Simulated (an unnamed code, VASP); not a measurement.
**Rb2ScCrC6N6: VASP beside the unnamed code**

```xyz
16
Lattice="0.0000 5.2220 5.2220 5.2220 0.0000 5.2220 5.2220 5.2220 0.0000" Properties=species:S:1:pos:R:3 pbc="T T T"
Rb    2.6110    2.6110    2.6110
Rb    7.8330    7.8330    7.8330
Sc    0.0000    0.0000    0.0000
Cr    5.2220    5.2220    5.2220
C     2.0220    5.2220    5.2220
C     5.2220    2.0220    5.2220
C     5.2220    5.2220    2.0220
C     8.4220    5.2220    5.2220
C     5.2220    8.4220    5.2220
C     5.2220    5.2220    8.4220
N     3.1920    5.2220    5.2220
N     5.2220    3.1920    5.2220
N     5.2220    5.2220    3.1920
N     7.2520    5.2220    5.2220
N     5.2220    7.2520    5.2220
N     5.2220    5.2220    7.2520
```

Alike in both runs: task single point; functional PBE; k mesh 4 × 4 × 4; occupations gaussian, width 0.1 eV; collinear spin.

|  | VASP | unnamed code |
| --- | --- | --- |
| version | VASP 6.6.1 | unnamed code |
| potentials or method | VASP PAW PBE potentials, release 64 (Rb_sv, Sc_sv, Cr_pv, C, N) | scalar-relativistic, plane waves, PAW |
| plane-wave cutoff (eV) | 520 | 420 |
| valence electrons in the cell | 95 | 97 |

```csv
,VASP,unnamed code,unnamed code less VASP
gap on the k mesh at the Fermi level (eV),none,none,-
pressure (GPa),9.5,9.0,-0.52
rms of the force components (eV/Å),1.206,1.188,-0.0180
net moment per atom (μB),0.06,0.06,0.000
size of the moment on the site where the two differ most (μB),1.50,1.28,-0.215
```

Site moments also hang on the region over which each program counts them. Atom by atom the forces differ by 0.176 eV/Å (rms over components). A gap of «none» marks a metal or a gap that the smearing closes. The functional is the same, so the differences come from potentials, cutoffs and numerics. VASP's potentials hold 95 valence electrons a cell and the unnamed code's 97, so a difference there can come from the potentials and not from the codes.

Noted on VASP's run: the standard files for N, O and F lose accuracy on very short bonds.

Run times:

- unnamed code: 20 s of wall time on 1 thread of an Intel Xeon 6975P-C (Granite Rapids), started by `dft run input.yaml --threads 1 --pin off --max-ram 2560MiB --backend cpu --events-out ev --progress --plain --runs-dir out`.

Each time is that of a single run on a shared host, so it is rough. A time includes anything else that the run computed. The unnamed code was a development build. These times show the scale of the cost.
